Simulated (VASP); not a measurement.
SrVO3, 5 atoms in the cell. Symmetry: Pm-3m, No. 221, cubic system. Conventional cell: a = 3.806 Å, b = 3.806 Å, c = 3.806 Å, α = 90.00°, β = 90.00°, γ = 90.00°. Sr (site symmetry m-3m) has 12 O at 2.69 Å and 8 V at 3.30 Å within 3.5 Å. V (site symmetry m-3m) has 6 O at 1.90 Å within 2.5 Å. Within 2.5 Å of O (site symmetry 4/mmm) lie 2 V at 1.90 Å. 

| Quantity | Value |
| --- | --- |
| Program | VASP 6.6.1 |
| Task | single point |
| Functional | PBE |
| Potentials or basis | VASP PAW PBE potentials, release 64 (Sr_sv, V_sv, O_h) |
| Cutoff | 1340 eV |
| k mesh | 8 × 8 × 8 |
| Occupations | gaussian, width 0.05 eV |
| Spin | no spin polarisation |
| Dipole correction | no |
| Further INCAR settings | ALGO = Normal; EDIFF = 1e-06; NBANDS = 28 |

Potentials or basis: VASP PAW PBE potentials, release 64 (Sr_sv, V_sv, O_h).

The run is started by

```sh
$ cat potpaw_PBE.64/Sr_sv/POTCAR potpaw_PBE.64/V_sv/POTCAR potpaw_PBE.64/O_h/POTCAR > POTCAR
$ mpirun -np 1 vasp_std > vasp.out
```

Hardware: 1 thread of Intel(R) Xeon(R) Platinum 8259CL CPU @ 2.50GHz (Skylake/Cascade Lake), on a shared host.

Task: How long does it take, and how much memory?

Result: It took 2.9 min on 1 thread of Intel(R) Xeon(R) Platinum 8259CL CPU @ 2.50GHz (Skylake/Cascade Lake), on a shared host, peak memory 0.48 GiB. Counts: scf iterations 16, k points 35.
